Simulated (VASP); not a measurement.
# InP in VASP: further runs

InP is run at these levels: PBE; tasks: single point, relaxation of the atoms.

All numbers are computed with VASP 6.6.1; they aren't measurements. Logs are shortened: lines on timing, memory, paths and dates and some standing lists are left out, and cuts for length are marked.

## Step 1: The cell of the first run

The cell holds a slab with vacuum, 4 atoms: a = 4.214 Å, b = 5.959 Å, c = 18.107 Å, α = 90.00°, β = 90.00°, γ = 90.00°.

## Step 2: Single point, PBE

File INCAR:

```
SYSTEM = InP
PREC = Accurate
ENCUT = 520
EDIFF = 1E-6
ISMEAR = -1
SIGMA = 0.02
LREAL = .False.
LASPH = .True.
NELM = 80
ALGO = Normal
ISIF = 2
LWAVE = .False.
LCHARG = .False.
LDIPOL = .True.
IDIPOL = 3
DIPOL = 0.5 0.5 0.500
GGA = PE
NBANDS = 26
```

File KPOINTS:

```
Automatic mesh
0
Gamma
  6 5 1
  0 0 0
```

File POSCAR:

```
InP
1.0
    4.2139839875      0.0000000000      0.0000000000
    0.0000000000      5.9594733068      0.0000000000
    0.0000000000      0.0000000000     18.1070000000
In P
2 2
Direct
    0.0000000000      0.8387056235      0.4819132751
    0.5000000000      0.3386898689      0.5180837865
    0.5000000000      0.6613020519      0.4289286219
    0.0000000000      0.1613024556      0.5710743165
```

Potentials or basis: VASP PAW PBE potentials, release 64 (In_d, P).

Run with:

```sh
$ cat potpaw_PBE.64/In_d/POTCAR potpaw_PBE.64/P/POTCAR > POTCAR
$ mpirun -np 1 vasp_std > vasp.out
```

OUTCAR:

```text
SYSTEM = InP
   PREC = Accurate
   ENCUT = 520
   EDIFF = 1E-6
   ISMEAR = -1
   LREAL = .False.
   LASPH = .True.
   NELM = 80
   ISIF = 2
   GGA = PE

 ion  position               nearest neighbor table
   1  0.000  0.839  0.482-   4 2.51   3 2.55   3 2.55   2 3.71   2 3.71   2 3.71   2 3.71
   2  0.500  0.339  0.518-   3 2.51   4 2.55   4 2.55   1 3.71   1 3.71   1 3.71   1 3.71
   3  0.500  0.661  0.429-   2 2.51   1 2.55   1 2.55
   4  0.000  0.161  0.571-   1 2.51   2 2.55   2 2.55

  LATTYP: Found a simple orthorhombic cell.
 ALAT       =     4.2139839875
 B/A-ratio  =     1.4142135624
 C/A-ratio  =     4.2968839117

  Lattice vectors:

 A1 = (   4.2139839875,   0.0000000000,   0.0000000000)
 A2 = (   0.0000000000,   5.9594733068,   0.0000000000)
 A3 = (   0.0000000000,   0.0000000000,  18.1070000000)

Analysis of symmetry for initial positions (statically):
=====================================================================
 Subroutine PRICEL returns:
 Original cell was already a primitive cell.

 Routine SETGRP: Setting up the symmetry group for a
 simple orthorhombic supercell.

 Subroutine GETGRP returns: Found  2 space group operations
 (whereof  2 operations were pure point group operations)
 out of a pool of  8 trial point group operations.

The static configuration has the point symmetry C_1h.

Analysis of symmetry for dynamics (positions and initial velocities):
=====================================================================
 Subroutine PRICEL returns:
 Original cell was already a primitive cell.

 Routine SETGRP: Setting up the symmetry group for a
 simple orthorhombic supercell.

 Subroutine GETGRP returns: Found  2 space group operations
 (whereof  2 operations were pure point group operations)
 out of a pool of  8 trial point group operations.

The dynamic configuration has the point symmetry C_1h.

 Subroutine INISYM returns: Found  2 space group operations
 (whereof  2 operations are pure point group operations),
 and found     1 'primitive' translations

----------------------------------------------------------------------------------------

                                     Primitive cell

  volume of cell :     454.7234

  direct lattice vectors                    reciprocal lattice vectors
     4.213983987  0.000000000  0.000000000     0.237305126  0.000000000  0.000000000
     0.000000000  5.959473307  0.000000000     0.000000000  0.167800064  0.000000000
     0.000000000  0.000000000 18.107000000     0.000000000  0.000000000  0.055227260

  length of vectors
     4.213983987  5.959473307 18.107000000     0.237305126  0.167800064  0.055227260

  position of ions in fractional coordinates (direct lattice)
     0.000000000  0.838705623  0.481913275
     0.500000000  0.338689869  0.518083787
     0.500000000  0.661302052  0.428928622
     0.000000000  0.161302456  0.571074317

  ion indices of the primitive-cell ions
   primitive index   ion index
                 1           1
                 2           2
                 3           3
                 4           4

----------------------------------------------------------------------------------------

 KPOINTS: Automatic mesh

Automatic generation of k-mesh.
 Grid dimensions read from file:
 generate k-points for:    6    5    1

 Generating k-lattice:

  Cartesian coordinates                     Fractional coordinates (reciprocal lattice)
     0.039550854  0.000000000  0.000000000     0.166666667  0.000000000  0.000000000
     0.000000000  0.033560013  0.000000000     0.000000000  0.200000000  0.000000000
     0.000000000  0.000000000  0.055227260     0.000000000  0.000000000  1.000000000

  Length of vectors
     0.039550854  0.033560013  0.055227260

  Shift w.r.t. Gamma in fractional coordinates (k-lattice)
     0.000000000  0.000000000  0.000000000

 Subroutine IBZKPT returns following result:
 ===========================================

 Found     12 irreducible k-points:

 Following reciprocal coordinates:
            Coordinates               Weight
  0.000000  0.000000  0.000000      1.000000
  0.166667  0.000000  0.000000      2.000000
  0.333333  0.000000  0.000000      2.000000
  0.500000  0.000000  0.000000      1.000000
  0.000000  0.200000  0.000000      2.000000
  0.166667  0.200000  0.000000      4.000000
  0.333333  0.200000  0.000000      4.000000
  0.500000  0.200000  0.000000      2.000000
  0.000000  0.400000  0.000000      2.000000
  0.166667  0.400000  0.000000      4.000000
  0.333333  0.400000  0.000000      4.000000
  0.500000  0.400000  0.000000      2.000000
   k-points           NKPTS =     12   k-points in BZ     NKDIM =     12   number of bands    NBANDS=     26
   number of dos      NEDOS =    301   number of ions     NIONS =      4
   total plane-waves  NPLWV = 215040
   dimension x,y,z NGX =    32 NGY =   48 NGZ =  140
   dimension x,y,z NGXF=    64 NGYF=   96 NGZF=  280
   ions per type =               2   2
   NGX,Y,Z   is equivalent  to a cutoff of  12.62, 13.39, 12.85 a.u.
   NGXF,Y,Z  is equivalent  to a cutoff of  25.25, 26.78, 25.71 a.u.
 SYSTEM =  InP
   PREC   = accura    normal or accurate (medium, high low for compatibility)
   ISTART =      0    job   : 0-new  1-cont  2-samecut
   ICHARG =      2    charge: 1-file 2-atom 10-const
   ISPIN  =      1    spin polarized calculation?
   LNONCOLLINEAR =      F non collinear calculations
   LSORBIT =      F    spin-orbit coupling
   LASPH  =      T    aspherical Exc in radial PAW
   ENCUT  =  520.0 eV  38.22 Ry    6.18 a.u.   7.84 11.08 33.67*2*pi/ulx,y,z
   NELM   =     80;   NELMIN=  2; NELMDL= -5     # of ELM steps
   EDIFF  = 0.1E-05   stopping-criterion for ELM
   LREAL  =      F    real-space projection
   EDIFFG = 0.1E-04   stopping-criterion for IOM
   NSW    =      0    number of steps for IOM
   IBRION =     -1    ionic relax: 0-MD 1-quasi-New 2-CG
   NFREE  =      0    steps in history (QN), initial steepest desc. (CG)
   ISIF   =      2    stress and relaxation
   ISYM   =      2    0-nonsym 1-usesym 2-fastsym
   POTIM  = 0.5000    time-step for ionic-motion
   TEBEG  =    0.0;   TEEND  =   0.0 temperature during run
   PSTRESS=    0.0 pullay stress
   NELECT =      36.0000    total number of electrons
   NUPDOWN=      -1.0000    fix difference up-down
   EMIN   =  10.00;   EMAX   =-10.00  energy-range for DOS
   EFERMI =   0.00;   METHOD = LEGACY
   ISMEAR =    -1;   SIGMA  =   0.02  broadening in eV -4-tet -1-fermi 0-gaus
   EFERMI_NEDOS =   21; number of points for ismear=-14 and -15
   IALGO  =     38    algorithm
   IMIX   =      4    mixing-type and parameters
     AMIX     =   0.40;   BMIX     =  1.00
     AMIX_MAG =   1.60;   BMIX_MAG =  1.00
  volume/ion in A,a.u.               =     113.68       767.16
  Fermi-wavevector in a.u.,A,eV,Ry     =   0.702953  1.328389  6.723232  0.494144
  Thomas-Fermi vector in A             =   1.787793
   LORBIT       =      0    0 simple, 1 ext, 2 COOP (PROOUT), +10 PAW based schemes
   GGA     = PE    functional components
   LHFCALC =     F    Hartree Fock is set to
   AEXX    =    0.0000 exact exchange contribution
   IVDW    =     0    specifies the selected vdW correction
   LEPSILON=     F    determine dielectric tensor
   LRPA    =     F    only Hartree local field effects (RPA)
 non-spin polarized calculation
  energy-cutoff  :      520.00
  volume of cell :      454.72
 maximum number of plane-waves:     12270
 NGX is ok and might be reduce to    32
   NGX = 15   NGY = 23   NGZ = 67

 dipolmoment           0.000000      0.000000      0.000001 electrons x Angstroem

 number of electron      36.0000000 magnetization

 dipolmoment           0.000000      0.000000     -0.000003 electrons x Angstroem

 Free energy of the ion-electron system (eV)
  ---------------------------------------------------
  ext. energy  EPLUGINS =         0.00000000
  ---------------------------------------------------
  free energy    TOTEN  =       -15.36504249 eV

  energy without entropy =      -15.36504249  energy(sigma->0) =      -15.36504249

 E-fermi :  -2.6146     XC(G=0):  -2.8240

 val. band max:       -3.0679419528   @ k =   0.0000   0.0000   0.0000
 cond. band min:      -1.2361898952   @ k =   0.0000   0.0000   0.0000
 fundamental gap:      1.8317520577
 Fermi energy:        -2.6146049848

 k-point     1 :       0.0000    0.0000    0.0000
  band No.  band energies     occupation
      1     -17.2247      2.00000
      2     -17.1349      2.00000
      3     -17.0581      2.00000
      4     -17.0425      2.00000
      5     -17.0309      2.00000
      6     -16.9857      2.00000
[... 18 lines left out ...]
     25       2.3436      0.00000
     26       2.5502      0.00000

 k-point     2 :       0.1667    0.0000    0.0000
  band No.  band energies     occupation
      1     -17.2202      2.00000
      2     -17.1136      2.00000
      3     -17.0575      2.00000
      4     -17.0485      2.00000
      5     -17.0298      2.00000
      6     -16.9904      2.00000
[... 18 lines left out ...]
     25       2.5770      0.00000
     26       2.6262      0.00000

 k-point     3 :       0.3333    0.0000    0.0000
  band No.  band energies     occupation
      1     -17.2032      2.00000
      2     -17.1135      2.00000
      3     -17.0581      2.00000
      4     -17.0333      2.00000
      5     -17.0244      2.00000
      6     -17.0044      2.00000
[... 18 lines left out ...]
     25       3.0581      0.00000
     26       3.2029      0.00000

 k-point     4 :       0.5000    0.0000    0.0000
  band No.  band energies     occupation
      1     -17.1658      2.00000
      2     -17.1658      2.00000
      3     -17.0360      2.00000
      4     -17.0359      2.00000
      5     -17.0130      2.00000
      6     -17.0130      2.00000
[... 18 lines left out ...]
     25       3.6694      0.00000
     26       3.6695      0.00000

 k-point     5 :       0.0000    0.2000    0.0000
  band No.  band energies     occupation
      1     -17.2178      2.00000
      2     -17.1431      2.00000
      3     -17.0431      2.00000
      4     -17.0396      2.00000
      5     -17.0248      2.00000
      6     -16.9804      2.00000
[... 18 lines left out ...]
     25       2.4217      0.00000
     26       2.5921      0.00000

 k-point     6 :       0.1667    0.2000    0.0000
  band No.  band energies     occupation
      1     -17.2128      2.00000
      2     -17.1293      2.00000
      3     -17.0502      2.00000
      4     -17.0488      2.00000
      5     -17.0163      2.00000
      6     -16.9857      2.00000
[... 18 lines left out ...]
     25       2.6125      0.00000
     26       2.7211      0.00000

 k-point     7 :       0.3333    0.2000    0.0000
  band No.  band energies     occupation
      1     -17.1987      2.00000
      2     -17.1324      2.00000
      3     -17.0519      2.00000
      4     -17.0477      2.00000
      5     -17.0167      2.00000
      6     -17.0047      2.00000
[... 18 lines left out ...]
     25       2.9642      0.00000
     26       3.3007      0.00000

 k-point     8 :       0.5000    0.2000    0.0000
  band No.  band energies     occupation
      1     -17.1704      2.00000
      2     -17.1704      2.00000
      3     -17.0412      2.00000
      4     -17.0412      2.00000
      5     -17.0199      2.00000
      6     -17.0199      2.00000
[... 18 lines left out ...]
     25       3.6413      0.00000
     26       3.6414      0.00000

 k-point     9 :       0.0000    0.4000    0.0000
  band No.  band energies     occupation
      1     -17.1973      2.00000
      2     -17.1680      2.00000
      3     -17.0251      2.00000
      4     -17.0161      2.00000
      5     -17.0090      2.00000
      6     -16.9830      2.00000
[... 18 lines left out ...]
     25       2.7247      0.00000
     26       2.8113      0.00000

 k-point    10 :       0.1667    0.4000    0.0000
  band No.  band energies     occupation
      1     -17.1920      2.00000
      2     -17.1614      2.00000
      3     -17.0407      2.00000
      4     -17.0384      2.00000
      5     -16.9957      2.00000
      6     -16.9870      2.00000
[... 18 lines left out ...]
     25       2.4780      0.00000
     26       2.6920      0.00000

 k-point    11 :       0.3333    0.4000    0.0000
  band No.  band energies     occupation
      1     -17.1850      2.00000
      2     -17.1621      2.00000
      3     -17.0580      2.00000
      4     -17.0544      2.00000
      5     -17.0062      2.00000
      6     -17.0030      2.00000
[... 18 lines left out ...]
     25       3.3209      0.00000
     26       3.3880      0.00000

 k-point    12 :       0.5000    0.4000    0.0000
  band No.  band energies     occupation
      1     -17.1768      2.00000
      2     -17.1767      2.00000
      3     -17.0590      2.00000
      4     -17.0590      2.00000
      5     -17.0118      2.00000
      6     -17.0118      2.00000
[... 18 lines left out ...]
     25       3.9279      0.00000
     26       3.9280      0.00000

------------------------ aborting loop because EDIFF is reached ----------------------------------------

 vacuum level on the upper side and lower side of the slab       (xc-potential included)        -0.093        -0.093

  FORCE on cell =-STRESS in cart. coord.  units (eV):
  Direction    XX          YY          ZZ          XY          YZ          ZX
  --------------------------------------------------------------------------------------
  -------------------------------------------------------------------------------------
  Total       -1.5992976      0.4984376     -0.0432213      0.0000000      0.0000426      0.0000000
  in kB       -5.6349828      1.7562005     -0.1522864      0.0000000      0.0001502      0.0000000
  external PRESSURE =      -1.3436896 kB  Pullay stress =       0.0000000 kB

 VOLUME and BASIS-vectors are now :
 -----------------------------------------------------------------------------
  energy-cutoff  :      520.00
  volume of cell :      454.72
      direct lattice vectors                 reciprocal lattice vectors
     4.213983987  0.000000000  0.000000000     0.237305126  0.000000000  0.000000000
     0.000000000  5.959473307  0.000000000     0.000000000  0.167800064  0.000000000
     0.000000000  0.000000000 18.107000000     0.000000000  0.000000000  0.055227260

 POSITION                                       TOTAL-FORCE (eV/Angst)
 -----------------------------------------------------------------------------------
      0.00000      4.99824      8.72600         0.000000      0.000129      0.000388
      2.10699      2.01841      9.38094         0.000000      0.000620     -0.000140
      2.10699      3.94101      7.76661         0.000000     -0.000332      0.005948
      0.00000      0.96128     10.34044         0.000000     -0.000417     -0.006196
 -----------------------------------------------------------------------------------
    total drift:                                0.000000      0.000111     -0.000004

  FREE ENERGIE OF THE ION-ELECTRON SYSTEM (eV)
  ---------------------------------------------------
  free  energy   TOTEN  =       -15.3650424860 eV

  energy  without entropy=      -15.3650424860  energy(sigma->0) =      -15.36504249

 vacuum level on the upper side and lower side of the slab         2.269         2.269
```

It took 9.7 min on 1 thread of Intel Xeon 8259CL, shared host; peak memory 0.52 GiB.

Results:

```
Free energy            : -15.3650 eV
Largest force          : 0.006 eV/Å
Band gap on the k mesh : 1.83 eV
```

Forces on the atoms (eV/Å):
```
In   0.000  0.000  0.000
In   0.000  0.001  0.000
P    0.000  0.000  0.006
P    0.000  0.000 -0.006
```

Levels at points of the mesh, in eV from the valence-band top:
| k point | band 15 | band 16 | band 17 | band 18 | band 19 | band 20 | band 21 | band 22 |
| --- | --- | --- | --- | --- | --- | --- | --- | --- |
| (0.00, 0.00, 0.00) | -1.45 | -1.42 | -0.85 | 0.00 | 1.83 | 2.02 | 2.53 | 4.55 |
| (0.50, 0.00, 0.00) | -1.85 | -1.85 | -0.70 | -0.70 | 1.98 | 1.98 | 3.13 | 3.13 |

Caveat: spin-orbit coupling is left out, which moves the levels of the heavy elements.

(Part 1 of 2 ends here.)
